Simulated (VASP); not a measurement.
# C (C2/m) in VASP: a series of runs

C is run at these levels: PBE+D3(BJ); tasks: single point.

All numbers are computed with VASP 6.6.1; they aren't measurements. Logs are shortened: lines on timing, memory, paths and dates and some standing lists are left out, and cuts for length are marked.

## Step 1: The cell of the first run

Symmetry: C2/m, No. 12, monoclinic system. The conventional cell has a = 4.269 Å, b = 2.465 Å, c = 3.650 Å, α = 90.00°, β = 112.95°, γ = 90.00°. C (site symmetry m) has 3 C at 1.40 to 1.45 Å within 1.9 Å.

## Step 2: Single point, PBE+D3(BJ) (atoms displaced along several vibrational modes)

Input file INCAR:

```
SYSTEM = C
PREC = Accurate ; ENCUT = 520
EDIFF = 1E-6 ; ISMEAR = 0
SIGMA = 0.05 ; LREAL = .FALSE.
LASPH = .TRUE. ; NELM = 100
ALGO = Normal ; ISIF = 2
LWAVE = .FALSE. ; LCHARG = .TRUE.
GGA = PE ; IVDW = 12
LELF = .TRUE. ; LVHAR = .TRUE.
NBANDS = 11
```

Input file KPOINTS:

```
regular mesh
0
G
  15 15 15
  0 0 0
```

Input file POSCAR:

```
C
1.0
    1.2324809262      0.7115731945      3.3609366220
   -1.2324809262      0.7115731945      3.3609366220
    0.0000000000     -1.4231463891      3.3609366220
C
2
Direct
    0.1560108344      0.1560108344      0.1665508604
    0.8439891656      0.8439891656      0.8334491396
```

Potentials or basis: VASP PAW PBE potentials, release 64 (C).

Launch:

```console
cat potpaw_PBE.64/C/POTCAR > POTCAR
mpirun -np 1 vasp_std > vasp.out
```

OUTCAR:

```text
SYSTEM = C
   PREC = Accurate
   ENCUT = 520
   EDIFF = 1E-6
   ISMEAR = 0
   LREAL = .FALSE.
   LASPH = .TRUE.
   NELM = 100
   ISIF = 2
   GGA = PE
   IVDW = 12
 IVDW          = 12

 ion  position               nearest neighbor table
   1  0.156  0.156  0.167-   2 1.40   2 1.45   2 1.45
   2  0.844  0.844  0.833-   1 1.40   1 1.45   1 1.45

  LATTYP: Found a trigonal (rhomboedric) cell.
 ALAT       =     3.6498274783
 COS(alpha) =     0.7719417768

  Lattice vectors:

 A1 = (   1.2324809262,   0.7115731945,   3.3609366220)
 A2 = (  -1.2324809262,   0.7115731945,   3.3609366220)
 A3 = (   0.0000000000,  -1.4231463891,   3.3609366220)

Analysis of symmetry for initial positions (statically):
=====================================================================
 Subroutine PRICEL returns:
 Original cell was already a primitive cell.

 Routine SETGRP: Setting up the symmetry group for a
 trigonal (rhombohedral) supercell.

 Subroutine GETGRP returns: Found  4 space group operations
 (whereof  4 operations were pure point group operations)
 out of a pool of 12 trial point group operations.

The static configuration has the point symmetry C_2h.

Analysis of symmetry for dynamics (positions and initial velocities):
=====================================================================
 Subroutine PRICEL returns:
 Original cell was already a primitive cell.

 Routine SETGRP: Setting up the symmetry group for a
 trigonal (rhombohedral) supercell.

 Subroutine GETGRP returns: Found  4 space group operations
 (whereof  4 operations were pure point group operations)
 out of a pool of 12 trial point group operations.

The dynamic configuration has the point symmetry C_2h.

 Subroutine INISYM returns: Found  4 space group operations
 (whereof  4 operations are pure point group operations),
 and found     1 'primitive' translations

----------------------------------------------------------------------------------------

                                     Primitive cell

  volume of cell :      17.6853

  direct lattice vectors                    reciprocal lattice vectors
     1.232480926  0.711573195  3.360936622     0.405685791  0.234222801  0.099178702
    -1.232480926  0.711573195  3.360936622    -0.405685791  0.234222801  0.099178702
     0.000000000 -1.423146389  3.360936622     0.000000000 -0.468445602  0.099178702

  length of vectors
     3.649827478  3.649827478  3.649827478     0.478829507  0.478829507  0.478829507
[... 88 lines left out ...]
   ISYM   =      2    0-nonsym 1-usesym 2-fastsym
   POTIM  = 0.5000    time-step for ionic-motion
   TEBEG  =    0.0;   TEEND  =   0.0 temperature during run
   PSTRESS=    0.0 pullay stress
   NELECT =       8.0000    total number of electrons
   NUPDOWN=      -1.0000    fix difference up-down
   EMIN   =  10.00;   EMAX   =-10.00  energy-range for DOS
   EFERMI =   0.00;   METHOD = LEGACY
   ISMEAR =     0;   SIGMA  =   0.05  broadening in eV -4-tet -1-fermi 0-gaus
   EFERMI_NEDOS =   21; number of points for ismear=-14 and -15
   IALGO  =     38    algorithm
   IMIX   =      4    mixing-type and parameters
     AMIX     =   0.40;   BMIX     =  1.00
     AMIX_MAG =   1.60;   BMIX_MAG =  1.00
  volume/ion in A,a.u.               =       8.84        59.67
  Fermi-wavevector in a.u.,A,eV,Ry     =   1.256708  2.374834 21.487884  1.579315
  Thomas-Fermi vector in A             =   2.390403
   LORBIT       =      0    0 simple, 1 ext, 2 COOP (PROOUT), +10 PAW based schemes
   GGA     = PE    functional components
   LHFCALC =     F    Hartree Fock is set to
   AEXX    =    0.0000 exact exchange contribution
   IVDW    =    12    specifies the selected vdW correction
   LEPSILON=     F    determine dielectric tensor
   LRPA    =     F    only Hartree local field effects (RPA)
 non-spin polarized calculation
 Gauss-broadening in eV      SIGMA  =   0.05
  energy-cutoff  :      520.00
  volume of cell :       17.69
 maximum number of plane-waves:       490
   NGX = 13   NGY = 13   NGZ = 13

 number of electron       8.0000000 magnetization

 Free energy of the ion-electron system (eV)
  ---------------------------------------------------
  ext. energy  EPLUGINS =         0.00000000
  ---------------------------------------------------
  free energy    TOTEN  =       -18.23093170 eV

  energy without entropy =      -18.23093170  energy(sigma->0) =      -18.23093170

 E-fermi :   4.6423     XC(G=0): -10.3362

 val. band max:        4.3486731540   @ k =  -0.3333   0.3333   0.0000
 cond. band min:       4.8545034398   @ k =  -0.3333   0.3333   0.0000
 fundamental gap:      0.5058302859
 Fermi energy:         4.6423494138

 k-point     1 :       0.0000    0.0000    0.0000
  band No.  band energies     occupation
      1     -14.9426      2.00000
      2      -1.8144      2.00000
      3       1.4035      2.00000
      4       2.2872      2.00000
      5       8.4529      0.00000
      6      12.4286      0.00000
      7      13.5740      0.00000
      8      16.3490      0.00000
      9      17.2544      0.00000
     10      27.3731      0.00000
     11      30.5443      0.00000
[... 309 lines left out ...]
 k-point    24 :       0.2667    0.0667   -0.0000
  band No.  band energies     occupation
      1     -13.5387      2.00000
      2      -2.2197      2.00000
      3      -0.5335      2.00000
      4      -0.3187      2.00000
      5       9.9097      0.00000
      6      13.0395      0.00000
      7      13.5747      0.00000
      8      17.0013      0.00000
      9      19.8809      0.00000
     10      24.3097      0.00000
     11      28.1248      0.00000

 [... further k-points ...]

------------------------ aborting loop because EDIFF is reached ----------------------------------------

 Edisp (eV)   -0.31223

 E8    (eV) :    -0.0885

  FORCE on cell =-STRESS in cart. coord.  units (eV):
  Direction    XX          YY          ZZ          XY          YZ          ZX
  --------------------------------------------------------------------------------------
  -------------------------------------------------------------------------------------
  Total      -0.19362     0.46767    -0.39731     0.00000    -0.23101     0.00000
  in kB     -17.54106    42.36798   -35.99355     0.00000   -20.92813     0.00000
  external pressure =       -3.72 kB  Pullay stress =        0.00 kB

 VOLUME and BASIS-vectors are now :
 -----------------------------------------------------------------------------
  energy-cutoff  :      520.00
  volume of cell :       17.69
      direct lattice vectors                 reciprocal lattice vectors
     1.232480926  0.711573195  3.360936622     0.405685791  0.234222801  0.099178702
    -1.232480926  0.711573195  3.360936622    -0.405685791  0.234222801  0.099178702
     0.000000000 -1.423146389  3.360936622     0.000000000 -0.468445602  0.099178702

 POSITION                                       TOTAL-FORCE (eV/Angst)
 -----------------------------------------------------------------------------------
      0.00000     -0.01500      1.60845         0.000000      1.617665      2.340635
      0.00000      0.01500      8.47436         0.000000     -1.617665     -2.340635
 -----------------------------------------------------------------------------------
    total drift:                               -0.000000      0.000000     -0.000000

  FREE ENERGIE OF THE ION-ELECTRON SYSTEM (eV)
  ---------------------------------------------------
  free  energy   TOTEN  =       -18.5431571371 eV

  energy  without entropy=      -18.5431571371  energy(sigma->0) =      -18.54315714
```

OSZICAR:

```text
N       E                     dE             d eps       ncg     rms          rms(c)
DAV:   1     0.591203602242E+01    0.59120E+01   -0.45547E+03 20472   0.664E+02
DAV:   2    -0.187843560057E+02   -0.24696E+02   -0.23416E+02 26296   0.130E+02
DAV:   3    -0.193724037540E+02   -0.58805E+00   -0.58682E+00 25212   0.168E+01
DAV:   4    -0.193745068829E+02   -0.21031E-02   -0.21030E-02 23235   0.122E+00
DAV:   5    -0.193745146711E+02   -0.77882E-05   -0.77881E-05 25256   0.682E-02    0.623E+00
DAV:   6    -0.185028334984E+02    0.87168E+00   -0.73274E-01 23486   0.500E+00    0.363E+00
DAV:   7    -0.182274241106E+02    0.27541E+00   -0.83387E-01 24457   0.536E+00    0.101E+00
DAV:   8    -0.182310022834E+02   -0.35782E-02   -0.20258E-02 22403   0.906E-01    0.108E-01
DAV:   9    -0.182308548035E+02    0.14748E-03   -0.53431E-04 24677   0.151E-01    0.509E-02
DAV:  10    -0.182309297135E+02   -0.74910E-04   -0.11181E-04 22712   0.729E-02    0.232E-02
DAV:  11    -0.182309314339E+02   -0.17204E-05   -0.67875E-06 24600   0.156E-02    0.237E-03
DAV:  12    -0.182309316964E+02   -0.26246E-06   -0.46350E-07 22415   0.517E-03
   1 F= -.18543157E+02 E0= -.18543157E+02  d E =-.253984E-12
```

It took 2.8 min on 1 thread of Intel Xeon Platinum 8488C (Sapphire Rapids), shared host; peak memory 0.27 GiB.

What came out:

```
Free energy                : -18.5432 eV
Pressure                   : -0.4 GPa
Largest force              : 2.845 eV/Å
Dispersion energy per atom : -0.156 eV
```

Forces in eV/Å, atoms in the order of the input:
```
C    0.000  1.618  2.341
C    0.000 -1.618 -2.341
```

Caveat: the cell differs from its parent crystal (atoms displaced along several vibrational modes); the stress differs along the axes, from -4 to 4 GPa; forces of over 1 eV/Å act on the atoms, so gaps and moduli don't describe the material at rest.

## Step 3: Single point, PBE+D3(BJ) (atoms displaced along several vibrational modes)

Input file INCAR:

```
SYSTEM = C
PREC = Accurate
ENCUT = 520
EDIFF = 1E-6
ISMEAR = 0
SIGMA = 0.05
LREAL = .FALSE.
LASPH = .TRUE.
NELM = 100
ALGO = Normal
ISIF = 2
LWAVE = .FALSE.
LCHARG = .FALSE.
GGA = PE
IVDW = 12
NBANDS = 11
```

KPOINTS is that of step 2.

Input file POSCAR:

```
C
1.0
    1.2324809262      0.7115731945      3.3609366220
   -1.2324809262      0.7115731945      3.3609366220
    0.0000000000     -1.4231463891      3.3609366220
C
2
Direct
    0.1724594952      0.1724594952      0.1619194691
    0.8275405048      0.8275405048      0.8380805309
```

Potentials or basis: VASP PAW PBE potentials, release 64 (C).

Launch:

```console
cat potpaw_PBE.64/C/POTCAR > POTCAR
mpirun -np 1 vasp_std > vasp.out
```

Wall time 3.1 min (1 thread of Intel Xeon Platinum 8488C (Sapphire Rapids), shared host); peak memory 0.27 GiB.

It converged, with:

- Free energy: -18.6932 eV
- Pressure: 0.7 GPa
- Largest force: 1.734 eV/Å
- Dispersion energy per atom: -0.156 eV

Forces in eV/Å, atoms in the order of the input:
```
C    0.000 -1.551 -0.776
C    0.000  1.551  0.776
```

Stress tensor (GPa, compression positive):
```
 4.26  0.00  0.00
 0.00 -1.76 -0.65
 0.00 -0.65 -0.31
```

Caveat: the cell differs from its parent crystal (atoms displaced along several vibrational modes); the stress differs along the axes, from -2 to 4 GPa; forces of over 1 eV/Å act on the atoms, so gaps and moduli don't describe the material at rest.

## Step 4: Single point, PBE+D3(BJ) (atoms displaced along several vibrational modes)

Input file INCAR:

```
SYSTEM = C
PREC     = Accurate       ! precision mode
ENCUT    = 520            ! plane-wave cutoff, eV
EDIFF    = 1E-6           ! SCF threshold, eV
ISMEAR   = 0              ! smearing method
SIGMA    = 0.05           ! smearing width, eV
LREAL    = .FALSE.        ! projectors in reciprocal space
LASPH    = .TRUE.         ! aspherical terms in the spheres
NELM     = 80             ! most SCF steps
ALGO     = Normal         ! electronic algorithm
ISIF     = 2              ! what is computed and relaxed
LWAVE    = .FALSE.        ! write WAVECAR
LCHARG   = .FALSE.        ! write CHGCAR
GGA      = PE             ! functional
IVDW     = 12             ! dispersion correction
NBANDS   = 11             ! bands
```

KPOINTS is that of step 3.

Input file POSCAR:

```
C
1.0
    1.2324809262      0.7115731945      3.3609366220
   -1.2324809262      0.7115731945      3.3609366220
    0.0000000000     -1.4231463891      3.3609366220
C
2
Direct
    0.1584061271      0.1584061271      0.1900262052
    0.8415938729      0.8415938729      0.8099737948
```

Launch:

```console
cat potpaw_PBE.64/C/POTCAR > POTCAR
mpirun -np 1 vasp_std > vasp.out
```

Wall time 4.5 min (1 thread of Intel Xeon Platinum 8488C (Sapphire Rapids), shared host); peak memory 0.27 GiB.

Results (log left out):

```yaml
Free_energy: -18.4847 eV
Pressure: 4.4 GPa
Largest_force: 5.397 eV/Å
Dispersion_energy_per_atom: -0.156 eV
```

Forces in eV/Å, atoms in the order of the input:
```
C    0.000  5.348 -0.731
C    0.000 -5.348  0.731
```

Stress tensor (GPa, compression positive):
```
-3.98  0.00  0.00
 0.00 17.20  2.22
 0.00  2.22 -0.14
```

Caveat: the cell differs from its parent crystal (atoms displaced along several vibrational modes); the stress differs along the axes, from -4 to 17 GPa; forces of over 1 eV/Å act on the atoms, so gaps and moduli don't describe the material at rest.

## Step 5: Single point, PBE+D3(BJ) (atoms displaced along several vibrational modes)

Input file INCAR:

```
PREC     = Accurate       # precision mode
ENCUT    = 520            # plane-wave cutoff, eV
EDIFF    = 1E-6           # SCF threshold, eV
ISMEAR   = 0              # smearing method
SIGMA    = 0.05           # smearing width, eV
LREAL    = F              # projectors in reciprocal space
LASPH    = T              # aspherical terms in the spheres
NELM     = 100            # most SCF steps
ALGO     = Normal         # electronic algorithm
ISIF     = 2              # what is computed and relaxed
LWAVE    = F              # write WAVECAR
LCHARG   = F              # write CHGCAR
GGA      = PE             # functional
IVDW     = 12             # dispersion correction
NBANDS   = 11             # bands
```

Input file KPOINTS:

```
Automatic mesh
0
Gamma
  15 15 15
```

Input file POSCAR:

```
C
1.0
    1.2324809262      0.7115731945      3.3609366220
   -1.2324809262      0.7115731945      3.3609366220
    0.0000000000     -1.4231463891      3.3609366220
C
2
Direct
    0.1489841504      0.1489841504      0.1806042285
    0.8510158496      0.8510158496      0.8193957715
```

Potentials or basis: VASP PAW PBE potentials, release 64 (C).

Launch:

```console
cat potpaw_PBE.64/C/POTCAR > POTCAR
mpirun -np 1 vasp_std > vasp.out
```

OUTCAR:

```text
PREC = Accurate
   ENCUT = 520
   EDIFF = 1E-6
   ISMEAR = 0
   LREAL = F
   LASPH = T
   NELM = 100
   ISIF = 2
   GGA = PE
   IVDW = 12
 IVDW          = 12

 ion  position               nearest neighbor table
   1  0.149  0.149  0.181-   2 1.34   2 1.48   2 1.48
   2  0.851  0.851  0.819-   1 1.34   1 1.48   1 1.48

  LATTYP: Found a trigonal (rhomboedric) cell.
 ALAT       =     3.6498274783
 COS(alpha) =     0.7719417768

  Lattice vectors:

[... 524 lines left out ...]

 Edisp (eV)   -0.31240

 E8    (eV) :    -0.0885

  FORCE on cell =-STRESS in cart. coord.  units (eV):
  Direction    XX          YY          ZZ          XY          YZ          ZX
  --------------------------------------------------------------------------------------
  -------------------------------------------------------------------------------------
  Total      -0.36396     1.75769    -0.36739     0.00000    -0.73905     0.00000
  in kB     -32.97254   159.23598   -33.28308     0.00000   -66.95365     0.00000
  external pressure =       30.99 kB  Pullay stress =        0.00 kB

 VOLUME and BASIS-vectors are now :
 -----------------------------------------------------------------------------
  energy-cutoff  :      520.00
  volume of cell :       17.69
      direct lattice vectors                 reciprocal lattice vectors
     1.232480926  0.711573195  3.360936622     0.405685791  0.234222801  0.099178702
    -1.232480926  0.711573195  3.360936622    -0.405685791  0.234222801  0.099178702
     0.000000000 -1.423146389  3.360936622     0.000000000 -0.468445602  0.099178702

 POSITION                                       TOTAL-FORCE (eV/Angst)
 -----------------------------------------------------------------------------------
      0.00000     -0.04500      1.60845         0.000000      5.148592      2.230153
      0.00000      0.04500      8.47436         0.000000     -5.148592     -2.230153
 -----------------------------------------------------------------------------------
    total drift:                                0.000000     -0.000000     -0.000000

  FREE ENERGIE OF THE ION-ELECTRON SYSTEM (eV)
  ---------------------------------------------------
  free  energy   TOTEN  =       -18.3421697668 eV

  energy  without entropy=      -18.3421695107  energy(sigma->0) =      -18.34216964
```

stdout:

```text
POSCAR found type information on POSCAR C
 POSCAR found :  1 types and       2 ions
 scaLAPACK will be used
 LDA part: xc-table for (Slater+PW92), standard interpolation
 POSCAR, INCAR and KPOINTS ok, starting setup
 FFT: planning ... GRIDC
 FFT: planning ... GRID_SOFT
 FFT: planning ... GRID
 WAVECAR not read
 entering main loop
```

Run time: 3.1 min. Hardware: 1 thread of Intel Xeon Platinum 8488C (Sapphire Rapids), shared host; peak memory 0.27 GiB.

Results:

| Property | Result |
| --- | --- |
| Free energy | -18.3422 eV |
| Pressure | 3.1 GPa |
| Largest force | 5.611 eV/Å |
| Dispersion energy per atom | -0.156 eV |

Forces on the atoms (eV/Å):
```
C    0.000  5.149  2.230
C    0.000 -5.149 -2.230
```

Caveat: the cell differs from its parent crystal (atoms displaced along several vibrational modes); the stress differs along the axes, from -3 to 16 GPa; forces of over 1 eV/Å act on the atoms, so gaps and moduli don't describe the material at rest.

## Step 6: Overview

| cell | pressure (GPa) | largest force (eV/Å) |
| --- | --- | --- |
| as given, atomic positions A | -0.4 | 2.85 |
| as given, atomic positions B | 0.7 | 1.73 |
| as given, atomic positions C | 4.4 | 5.40 |
| as given, atomic positions D | 3.1 | 5.61 |

Alike in all rows: task single point; level PBE+D3(BJ); potentials or basis VASP PAW PBE potentials, release 64 (C); no spin polarisation; k mesh 15 × 15 × 15; cutoff (eV) 520; smearing gaussian 0.05 eV.

Caveats: forces of over 1 eV/Å act on the atoms, so gaps and moduli don't describe the material at rest; the stress differs along the axes, from -4 to 4 GPa (at least some runs); the stress differs along the axes, from -2 to 4 GPa (at least some runs); the stress differs along the axes, from -4 to 17 GPa (at least some runs); the stress differs along the axes, from -3 to 16 GPa (at least some runs).

Absolute energies hang on the potentials; compare differences alone.
